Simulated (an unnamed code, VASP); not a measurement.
## Two plane-wave programs on HfS2

The input INCAR:

```
PREC = Accurate
ENCUT = 500
EDIFF = 1E-6
ISMEAR = -1
SIGMA = 0.02
LREAL = False
LASPH = True
NELM = 200
ALGO = Normal
ISIF = 2
LWAVE = False
LCHARG = True
MAGMOM = 0 0 0 0 0 0 0 0 0
LORBIT = 11
LSORBIT = True
GGA_COMPAT = False
LORBMOM = True
LMAXMIX = 4
GGA = PE
LVHAR = True
NBANDS = 35
```

File KPOINTS:

```
Automatic mesh
0
Gamma
  12 12 4
```

The input POSCAR:

```
HfS2
1.0
    3.6302959568      0.0000000000      0.0000000000
   -1.8151479784      3.1439285218      0.0000000000
    0.0000000000      0.0000000000      5.8783581437
Hf S
1 2
Direct
    0.0000000000      0.0000000000      0.0000000000
    0.3333333333      0.6666666667      0.2446279716
    0.6666666667      0.3333333333      0.7553720284
```

Input for the unnamed code:

```yaml
crystal:
  lattice:
    - [3.6302959568, 0.0, 0.0]
    - [-1.8151479784, 3.1439285218, 0.0]
    - [0.0, 0.0, 5.8783581437]
  atoms:
    - { symbol: Hf, position: [0.0, 0.0, 0.0] }
    - { symbol: S, position: [0.3333333333, 0.6666666667, 0.2446279716] }
    - { symbol: S, position: [0.6666666667, 0.3333333333, 0.7553720284] }
kpoints:
  mp_grid: { grid: [12, 12, 4] }
  band_path:
    path:
      - [0.0, 0.0, 0.0]
      - [0.5, 0.0, 0.0]
      - [0.3333333333, 0.3333333333, 0.0]
      - [0.0, 0.0, 0.5]
      - [0.5, 0.0, 0.5]
      - [0.3333333333, 0.3333333333, 0.5]
      - [-0.083333, 0.002604, 0.002604]
      - [0.0, 0.5, 0.5]
      - [0.0, 0.25, 0.25]
    npoints: 1
hamiltonian:
  xc: pbe
scf:
  occupations: { method: fermi_dirac, width: 0.02 }
  n_extra_bands: 8
magnetization:
  noncollinear: true
  spin_orbit: true
output:
  forces: true
  stress: true
  eigenvalues: true
  write_density: true
  write_potential: true
  elf: true
  volumetric_format: npy
```

Alike in both runs: task single point; functional PBE; k mesh 12 × 12 × 4; occupations fermi-dirac, width 0.02 eV; non-collinear spin, spin-orbit coupling.

|  | VASP | unnamed code |
| --- | --- | --- |
| version | VASP 6.6.1 | unnamed code |
| potentials or method | VASP PAW PBE potentials, release 64 (Hf_pv, S) | plane waves, PAW |
| plane-wave cutoff (eV) | 500 | 420 |
| valence electrons in the cell | 22 | 38 |

```tsv
	VASP	unnamed code	unnamed code less VASP
pressure (GPa)	1.5	2.0	+0.45
traceless stress, the component that is largest in VASP (GPa)	0.68	0.64	-0.046
rms of the force components (eV/Å)	0.028	0.052	+0.0235
net moment per atom (μB)	0.00	0.00	0.000
```

Atom by atom the forces differ by 0.023 eV/Å (rms over components). VASP's potentials hold 22 valence electrons a cell and the unnamed code's 38, so a difference there can come from the potentials and not from the codes.

How long it took:

- unnamed code: 29 s of wall time on 2 threads (processor not recorded), started by `dft run input.yaml --threads 2 --pin off --max-ram 2211MiB --backend cpu --events-out ev --progress --plain --runs-dir out`.

Each run was timed once on a host shared with other jobs, which can slow it. A run may also have computed things that aren't shown. The unnamed code was a development build. These times show the scale of the cost.
